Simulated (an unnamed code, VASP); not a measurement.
# PdPtSe4: VASP beside the unnamed code

```
Pd Pt Se
1.0
     2.81178   -3.66381    0.00000
     2.81178    3.66381    0.00000
    -0.18403    0.00000   11.64359
Pd Pt Se
1 1 4
Cartesian
  0.0000 0.0000 0.0000
  2.8118 0.0000 0.0000
  2.6306 1.8219 9.9675
  2.6306 -1.8219 9.9675
  2.8090 -1.8219 1.6761
  2.8090 1.8219 1.6761
```

Alike in both runs: task single point; functional PBE; k mesh 4 × 4 × 2; occupations gaussian, width 0.1 eV; collinear spin.

|  | VASP | unnamed code |
| --- | --- | --- |
| version | VASP 6.6.1 | unnamed code |
| potentials or method | VASP PAW PBE potentials, release 64 (Pd, Pt, Se), cutoff 500 eV | scalar-relativistic, plane waves, PAW |
| valence electrons in the cell | 44 | 100 |

The unnamed code gave:

- gap on the k mesh at the Fermi level (eV): none
- rms of the force components (eV/Å): 0.041
- net moment per atom (μB): 0.00

Q: What did VASP give for the same quantities?

A: gap on the k mesh at the Fermi level (eV): none; rms of the force components (eV/Å): 0.039; net moment per atom (μB): 0.00.

Atom by atom the forces differ by 0.001 eV/Å (rms over components). A gap of «none» marks a metal or a gap that the smearing closes. VASP's potentials hold 44 valence electrons a cell and the unnamed code's 100, so a difference there can come from the potentials and not from the codes. The unnamed code's warnings: seeded moment not kept.

Neither program's run includes spin-orbit coupling.

Run times:

- unnamed code: 25 s of wall time on 1 thread of an Intel Xeon 6975P-C (Granite Rapids), started by `dft run input.yaml --threads 1 --pin off --max-ram 2560MiB --backend cpu --events-out ev --progress --plain --runs-dir out`.

Each time is that of a single run on a shared host, so it is rough. A run may also have computed things that aren't shown. The unnamed code was a development build.
